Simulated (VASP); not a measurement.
The system is Bi2Se3.

```
Bi Se
1.0
     2.02921    1.17157    9.35048
    -2.02921    1.17157    9.35048
     0.00000   -2.34313    9.35048
Bi Se
2 3
Direct
  0.59920 0.59920 0.59920
  0.40080 0.40080 0.40080
  0.78830 0.78830 0.78830
  0.21170 0.21170 0.21170
  0.00000 0.00000 0.00000
```

Program: VASP 6.6.1. Alike in all runs: task single point; no spin polarisation; cell as given; k mesh 8 × 8 × 8; cutoff (eV) 520; smearing fermi-dirac 0.05 eV.

Problem. Order these runs on this cell by their pressure, lowest first.
A. level BLYP; potentials or basis VASP PAW PBE potentials, release 64 (Bi_d, Se)
B. level LDA; potentials or basis VASP PAW LDA potentials, release 64 (Bi_d, Se)
C. level r2SCAN+D3(BJ); potentials or basis VASP PAW PBE potentials, release 64 (Bi_d, Se)

Solution. B (2.7 GPa), C (5.1 GPa), A (11.9 GPa).

Caveats: the cell stands under pressure (at least some runs); the PAW data sets were made with another functional, which shifts forces and pressure a little (at least some runs).

Wall time of the runs with 5 atoms in the input, where recorded: LDA single point, 13 min; BLYP single point, 16 min. They ran on one MPI rank of AMD EPYC 9R45 (Zen 5). Launch command: `mpirun -np 1 vasp_std > vasp.out`. Each time covers all that its run computed. The hosts were shared, so the times are rough.
